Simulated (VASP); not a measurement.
# PbSO in VASP: single point with HSE06

Aim: the single point of PbSO with HSE06.

Program: VASP 6.6.1. These are calculated values, not measurements. Logs are shortened: lines on timing, memory, paths and dates and some standing lists are left out, and cuts for length are marked.

## Step 1: The cell of the first run

The cell holds a slab with vacuum, 3 atoms: a = 3.428 Å, b = 3.428 Å, c = 29.781 Å, α = 90.00°, β = 90.00°, γ = 120.00°.

## Step 2: Single point, HSE06 (strain -1.5%)

POSCAR reads:

```
PbSO
1.0
    3.4275531043      0.0000000000      0.0000000000
   -1.7137765521      2.9683480611      0.0000000000
    0.0000000000      0.0000000000     29.7806836792
Pb O S
1 1 1
Direct
    0.3333333333      0.6666666667      0.3099169575
    0.6666666667      0.3333333333      0.3473139600
    0.6666666667      0.3333333333      0.2493970260
```

INCAR.step1 reads:

```
PREC     = Accurate       # precision mode
ENCUT    = 520            # plane-wave cutoff, eV
EDIFF    = 1E-5           # SCF threshold, eV
ISMEAR   = -1             # smearing method
SIGMA    = 0.02           # smearing width, eV
LREAL    = False          # projectors in reciprocal space
LASPH    = True           # aspherical terms in the spheres
NELM     = 120            # most SCF steps
ALGO     = Normal         # electronic algorithm
ISIF     = 2              # what is computed and relaxed
LWAVE    = True           # write WAVECAR
LCHARG   = False          # write CHGCAR
LDIPOL   = True         
IDIPOL   = 3            
DIPOL    = 0.5 0.5 0.302
GGA      = PE             # functional
NBANDS   = 20             # bands
GGA_COMPAT= False        
NELMDL   = -8
```

INCAR.step2 reads:

```
PREC     = Accurate       # precision mode
ENCUT    = 520            # plane-wave cutoff, eV
EDIFF    = 1E-6           # SCF threshold, eV
ISMEAR   = -1             # smearing method
SIGMA    = 0.02           # smearing width, eV
LREAL    = False          # projectors in reciprocal space
LASPH    = True           # aspherical terms in the spheres
NELM     = 120            # most SCF steps
ALGO     = Normal         # electronic algorithm
ISIF     = 2              # what is computed and relaxed
LWAVE    = False          # write WAVECAR
LCHARG   = False          # write CHGCAR
LDIPOL   = True         
IDIPOL   = 3            
DIPOL    = 0.5 0.5 0.302
GGA      = PE             # functional
LHFCALC  = True           # exact exchange
HFSCREEN = 0.2079         # screening, 1/A
PRECFOCK = Normal       
ISTART   = 1            
NBANDS   = 20             # bands
GGA_COMPAT= False
```

KPOINTS reads:

```
Automatic mesh
0
Gamma
  6 6 1
```

Potentials or basis: VASP PAW PBE potentials, release 64 (Pb_d, O, S).

Command:

```
cat potpaw_PBE.64/Pb_d/POTCAR potpaw_PBE.64/O/POTCAR potpaw_PBE.64/S/POTCAR > POTCAR
cp INCAR.step1 INCAR
mpirun -np 1 vasp_std > vasp.out
cp INCAR.step2 INCAR
mpirun -np 1 vasp_std > vasp.out
```

OUTCAR:

```text
PREC = Accurate
   ENCUT = 520
   EDIFF = 1E-6
   ISMEAR = -1
   LREAL = False
   LASPH = True
   NELM = 120
   ISIF = 2
   GGA = PE
   LHFCALC = True
   HFSCREEN = 0.2079
   PRECFOCK = Normal
   ISTART = 1

 ion  position               nearest neighbor table
   1  0.333  0.667  0.310-   2 2.27   2 2.27   2 2.27   3 2.68   3 2.68   3 2.68
   2  0.667  0.333  0.347-   1 2.27   1 2.27   1 2.27
   3  0.667  0.333  0.249-   1 2.68   1 2.68   1 2.68

  LATTYP: Found a hexagonal cell.
 ALAT       =     3.4275531043
 C/A-ratio  =     8.6886133556

  Lattice vectors:

 A1 = (   3.4275531043,   0.0000000000,   0.0000000000)
 A2 = (  -1.7137765521,   2.9683480611,   0.0000000000)
 A3 = (   0.0000000000,   0.0000000000,  29.7806836792)

Analysis of symmetry for initial positions (statically):
=====================================================================
 Subroutine PRICEL returns:
 Original cell was already a primitive cell.

 Routine SETGRP: Setting up the symmetry group for a
 hexagonal supercell.

 Subroutine GETGRP returns: Found  6 space group operations
 (whereof  6 operations were pure point group operations)
 out of a pool of 24 trial point group operations.

The static configuration has the point symmetry C_3v.

Analysis of symmetry for dynamics (positions and initial velocities):
=====================================================================
 Subroutine PRICEL returns:
 Original cell was already a primitive cell.

 Routine SETGRP: Setting up the symmetry group for a
 hexagonal supercell.

 Subroutine GETGRP returns: Found  6 space group operations
 (whereof  6 operations were pure point group operations)
 out of a pool of 24 trial point group operations.

The dynamic configuration has the point symmetry C_3v.

 Subroutine INISYM returns: Found  6 space group operations
 (whereof  6 operations are pure point group operations),
 and found     1 'primitive' translations

----------------------------------------------------------------------------------------

                                     Primitive cell

  volume of cell :     302.9938

  direct lattice vectors                    reciprocal lattice vectors
     3.427553104  0.000000000  0.000000000     0.291753321  0.168443858  0.000000000
    -1.713776552  2.968348061  0.000000000     0.000000000  0.336887716  0.000000000
     0.000000000  0.000000000 29.780683679     0.000000000  0.000000000  0.033578813

  length of vectors
     3.427553104  3.427553104 29.780683679     0.336887716  0.336887716  0.033578813

  position of ions in fractional coordinates (direct lattice)
     0.333333333  0.666666667  0.309916958
     0.666666667  0.333333333  0.347313960
     0.666666667  0.333333333  0.249397026

  ion indices of the primitive-cell ions
   primitive index   ion index
                 1           1
                 2           2
                 3           3

----------------------------------------------------------------------------------------

 KPOINTS: Automatic mesh

Automatic generation of k-mesh.
 Grid dimensions read from file:
 generate k-points for:    6    6    1

 Generating k-lattice:

  Cartesian coordinates                     Fractional coordinates (reciprocal lattice)
     0.048625553  0.028073976  0.000000000     0.166666667 -0.000000000  0.000000000
     0.000000000  0.056147953  0.000000000     0.000000000  0.166666667  0.000000000
     0.000000000  0.000000000  0.033578813     0.000000000  0.000000000  1.000000000

  Length of vectors
     0.056147953  0.056147953  0.033578813

  Shift w.r.t. Gamma in fractional coordinates (k-lattice)
     0.000000000  0.000000000  0.000000000

 Subroutine IBZKPT returns following result:
 ===========================================

 Found      7 irreducible k-points:

 Following reciprocal coordinates:
            Coordinates               Weight
  0.000000  0.000000  0.000000      1.000000
  0.166667 -0.000000  0.000000      6.000000
  0.333333 -0.000000  0.000000      6.000000
  0.500000 -0.000000  0.000000      3.000000
  0.166667  0.166667  0.000000      6.000000
  0.333333  0.166667  0.000000     12.000000
  0.333333  0.333333  0.000000      2.000000
   k-points           NKPTS =      7   k-points in BZ     NKDIM =     36   number of bands    NBANDS=     20
   number of dos      NEDOS =    301   number of ions     NIONS =      3
   total plane-waves  NPLWV = 175616
   dimension x,y,z NGX =    28 NGY =   28 NGZ =  224
   dimension x,y,z NGXF=    56 NGYF=   56 NGZF=  448
   ions per type =               1   1   1
   NGX,Y,Z   is equivalent  to a cutoff of  13.58, 13.58, 12.50 a.u.
   NGXF,Y,Z  is equivalent  to a cutoff of  27.16, 27.16, 25.01 a.u.
 SYSTEM =  unknown system
   PREC   = accura    normal or accurate (medium, high low for compatibility)
   ISTART =      1    job   : 0-new  1-cont  2-samecut
   ICHARG =      0    charge: 1-file 2-atom 10-const
   ISPIN  =      1    spin polarized calculation?
   LNONCOLLINEAR =      F non collinear calculations
   LSORBIT =      F    spin-orbit coupling
   LASPH  =      T    aspherical Exc in radial PAW
   ENCUT  =  520.0 eV  38.22 Ry    6.18 a.u.   6.37  6.37 55.37*2*pi/ulx,y,z
   NELM   =    120;   NELMIN=  2; NELMDL=  0     # of ELM steps
   EDIFF  = 0.1E-05   stopping-criterion for ELM
   LREAL  =      F    real-space projection
   EDIFFG = 0.1E-04   stopping-criterion for IOM
   NSW    =      0    number of steps for IOM
   IBRION =     -1    ionic relax: 0-MD 1-quasi-New 2-CG
   NFREE  =      0    steps in history (QN), initial steepest desc. (CG)
   ISIF   =      2    stress and relaxation
   ISYM   =      3    0-nonsym 1-usesym 2-fastsym
   POTIM  = 0.5000    time-step for ionic-motion
   TEBEG  =    0.0;   TEEND  =   0.0 temperature during run
   PSTRESS=    0.0 pullay stress
   NELECT =      26.0000    total number of electrons
   NUPDOWN=      -1.0000    fix difference up-down
   EMIN   =  10.00;   EMAX   =-10.00  energy-range for DOS
   EFERMI =   0.00;   METHOD = LEGACY
   ISMEAR =    -1;   SIGMA  =   0.02  broadening in eV -4-tet -1-fermi 0-gaus
   EFERMI_NEDOS =   21; number of points for ismear=-14 and -15
   IALGO  =     38    algorithm
   IMIX   =      1    mixing-type and parameters
     AMIX     =   0.40;   BMIX     =  1.00
     AMIX_MAG =   1.60;   BMIX_MAG =  1.00
  volume/ion in A,a.u.               =     101.00       681.57
  Fermi-wavevector in a.u.,A,eV,Ry     =   0.722085  1.364542  7.094161  0.521406
  Thomas-Fermi vector in A             =   1.811957
   LORBIT       =      0    0 simple, 1 ext, 2 COOP (PROOUT), +10 PAW based schemes
   GGA     = PE    functional components
   LHFCALC =     T    Hartree Fock is set to
   PRECFOCK=normal    Normal, Fast or Accurate (Low or Medium for compatibility)
   ENCUT4O =  -1.0   cutoff for four orbital integrals eV
   NKREDX  =     1    reduce k-point grid by
   NKREDY  =     1    reduce k-point grid by
   NKREDZ  =     1    reduce k-point grid by
   AEXX    =    0.2500 exact exchange contribution
   HFSCREEN=    0.2079 screening length (either q_TF or 0.3 A-1)
   HFSCREENC=   0.2079 screening length for correlation (either q_TF or 0.3 A-1)
   ENCUTFOCK=  -1.0 apply spherical cutoff to Coloumb kernel
   IVDW    =     0    specifies the selected vdW correction
   LEPSILON=     F    determine dielectric tensor
   LRPA    =     F    only Hartree local field effects (RPA)
 non-spin polarized calculation
  energy-cutoff  :      520.00
  volume of cell :      302.99
 maximum number of plane-waves:      8213
 NGX is ok and might be reduce to    28
  NGX = 20; NGY = 20; NGZ =180

 number of electron      26.0000008 magnetization

 dipolmoment           0.000000      0.000000      0.035286 electrons x Angstroem

 Free energy of the ion-electron system (eV)
  ---------------------------------------------------
  ext. energy  EPLUGINS =         0.00000000
  ---------------------------------------------------
  free energy    TOTEN  =       -15.90732524 eV

  energy without entropy =      -15.90578491  energy(sigma->0) =      -15.90655508

 E-fermi :  -4.4357     XC(G=0):  -1.8733

 val. band max:       -4.4357939217   @ k =   0.0000   0.0000   0.0000
 cond. band min:      -4.4356639281   @ k =   0.0000   0.0000   0.0000
 fundamental gap:      0.0001299936
 Fermi energy:        -4.4357289135

 k-point     1 :       0.0000    0.0000    0.0000
  band No.  band energies     occupation
      1     -25.3917      2.00000
      2     -23.4506      2.00000
      3     -23.4506      2.00000
      4     -23.1973      2.00000
      5     -23.1636      2.00000
      6     -23.1636      2.00000
[... 12 lines left out ...]
     19       2.7589      0.00000
     20       3.0539      0.00000

 k-point     2 :       0.1667   -0.0000    0.0000
  band No.  band energies     occupation
      1     -25.4095      2.00000
      2     -23.4010      2.00000
      3     -23.3659      2.00000
      4     -23.2588      2.00000
      5     -23.1799      2.00000
      6     -22.9920      2.00000
[... 12 lines left out ...]
     19       2.9508      0.00000
     20       3.2330      0.00000

 k-point     3 :       0.3333   -0.0000    0.0000
  band No.  band energies     occupation
      1     -25.4849      2.00000
      2     -23.4925      2.00000
      3     -23.2358      2.00000
      4     -23.1668      2.00000
      5     -23.1463      2.00000
      6     -22.5554      2.00000
[... 12 lines left out ...]
     19       3.8890      0.00000
     20       4.0989      0.00000

 k-point     4 :       0.5000   -0.0000    0.0000
  band No.  band energies     occupation
      1     -25.5343      2.00000
      2     -23.5557      2.00000
      3     -23.2432      2.00000
      4     -23.0845      2.00000
      5     -23.0822      2.00000
      6     -22.2615      2.00000
[... 12 lines left out ...]
     19       5.4276      0.00000
     20       5.4797      0.00000

 k-point     5 :       0.1667    0.1667    0.0000
  band No.  band energies     occupation
      1     -25.4570      2.00000
      2     -23.4239      2.00000
      3     -23.3228      2.00000
      4     -23.2238      2.00000
      5     -23.1413      2.00000
      6     -22.6601      2.00000
[... 12 lines left out ...]
     19       3.7988      0.00000
     20       3.8439      0.00000

 k-point     6 :       0.3333    0.1667    0.0000
  band No.  band energies     occupation
      1     -25.5171      2.00000
      2     -23.4897      2.00000
      3     -23.2901      2.00000
      4     -23.1971      2.00000
      5     -23.0756      2.00000
      6     -22.2016      2.00000
[... 12 lines left out ...]
     19       5.0792      0.00000
     20       5.2654      0.00000

 k-point     7 :       0.3333    0.3333    0.0000
  band No.  band energies     occupation
      1     -25.5244      2.00000
      2     -23.4302      2.00000
      3     -23.3428      2.00000
      4     -23.2372      2.00000
      5     -23.0855      2.00000
      6     -21.9877      2.00000
[... 12 lines left out ...]
     19       5.9645      0.00000
     20       6.4331      0.00000

------------------------ aborting loop because EDIFF is reached ----------------------------------------

 vacuum level on the upper side and lower side of the slab       (xc-potential included)         0.301        -0.346

  FORCE on cell =-STRESS in cart. coord.  units (eV):
  Direction    XX          YY          ZZ          XY          YZ          ZX
  --------------------------------------------------------------------------------------
  -------------------------------------------------------------------------------------
  Total        0.6511077      0.6511077     -1.3459368      0.0000000     -0.0000000     -0.0000000
  in kB        3.4429420      3.4429420     -7.1170753      0.0000000     -0.0000000     -0.0000000
  external PRESSURE =      -0.0770638 kB  Pullay stress =       0.0000000 kB

 VOLUME and BASIS-vectors are now :
 -----------------------------------------------------------------------------
  energy-cutoff  :      520.00
  volume of cell :      302.99
      direct lattice vectors                 reciprocal lattice vectors
     3.427553104  0.000000000  0.000000000     0.291753321  0.168443858  0.000000000
    -1.713776552  2.968348061  0.000000000     0.000000000  0.336887716  0.000000000
     0.000000000  0.000000000 29.780683679     0.000000000  0.000000000  0.033578813

 POSITION                                       TOTAL-FORCE (eV/Angst)
 -----------------------------------------------------------------------------------
     -0.00000      1.97890      9.22954         0.000000     -0.000000     -0.319960
      1.71378      0.98945     10.34325        -0.000000      0.000000     -0.247544
      1.71378      0.98945      7.42721        -0.000000     -0.000000      0.567505
 -----------------------------------------------------------------------------------
    total drift:                               -0.000051      0.000020      0.000498

  FREE ENERGIE OF THE ION-ELECTRON SYSTEM (eV)
  ---------------------------------------------------
  free  energy   TOTEN  =       -15.9073252446 eV

  energy  without entropy=      -15.9057849148  energy(sigma->0) =      -15.90655508

 vacuum level on the upper side and lower side of the slab         2.463         1.801
```

Wall time 45 min (1 thread of Intel Xeon 8259CL, shared host); peak memory 0.61 GiB.

Results:

* Free energy: -15.9073 eV
* Largest force: 0.568 eV/Å
* Band gap on the k mesh: zero (filled and empty bands touch)

Forces on the atoms (eV/Å):
```
Pb   0.000  0.000 -0.320
O    0.000  0.000 -0.248
S    0.000  0.000  0.568
```

Caveat: the cell differs from its parent crystal (strain -1.5%); the PAW data sets were made with another functional, which shifts forces and pressure a little; spin-orbit coupling is left out, which moves the levels of the heavy elements.
